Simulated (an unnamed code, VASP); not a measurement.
## Two plane-wave programs on TaTi4

```
CELL_PARAMETERS angstrom
0.00000 2.30500 11.52500
1.63000 0.00000 11.52500
1.63000 2.30500 0.00000
ATOMIC_POSITIONS crystal
Ti 0.20000 0.20000 0.80000
Ti 0.60000 0.60000 0.40000
Ti 0.40000 0.40000 0.60000
Ti 0.80000 0.80000 0.20000
Ta 0.00000 0.00000 0.00000
```

Alike in both runs: task relaxation of cell and atoms; functional PBE; k mesh 6 × 6 × 6; occupations gaussian, width 0.2 eV; no spin polarisation.

|  | VASP | unnamed code |
| --- | --- | --- |
| version | VASP 6.6.1 | unnamed code |
| potentials or method | VASP PAW PBE potentials, release 64 (Ti_sv, Ta_pv) | scalar-relativistic, plane waves, PAW |
| plane-wave cutoff (eV) | 600 | 420 |
| valence electrons in the cell | 59 | 61 |

```csv
,VASP,unnamed code,unnamed code less VASP
"gap on the k mesh at the Fermi level, each at its own relaxed structure (eV)",none,none,-
relaxed volume (Å³/atom),17.51,17.51,-0.001
relaxed length of the cell vector where the two differ most in proportion (Å),11.776,11.772,-0.0041
```

A gap of «none» marks a metal or a gap that the smearing closes. VASP's potentials hold 59 valence electrons a cell and the unnamed code's 61, so a difference there can come from the potentials and not from the codes.

The k mesh is coarse, so the values compare programs but aren't converged. Spin-orbit coupling is off throughout.

Run times:

|  | VASP | unnamed code |
| --- | --- | --- |
| wall time | not given | 45 s |
| run on | 1 core | 1 thread |
| processor | AMD EPYC 9R45 (Zen 5) | Intel Xeon at 2.7 GHz |
| launch command | `mpirun -np 1 vasp_std > vasp.out` | `dft run input.yaml --threads 1 --pin off --max-ram 2560MiB --backend cpu --events-out ev --progress --plain --runs-dir out` |

Each run was timed once on a shared host, so it is rough. The unnamed code's time covers its whole relaxation, of 4 steps. The unnamed code was a development build. These times show the scale of the cost.
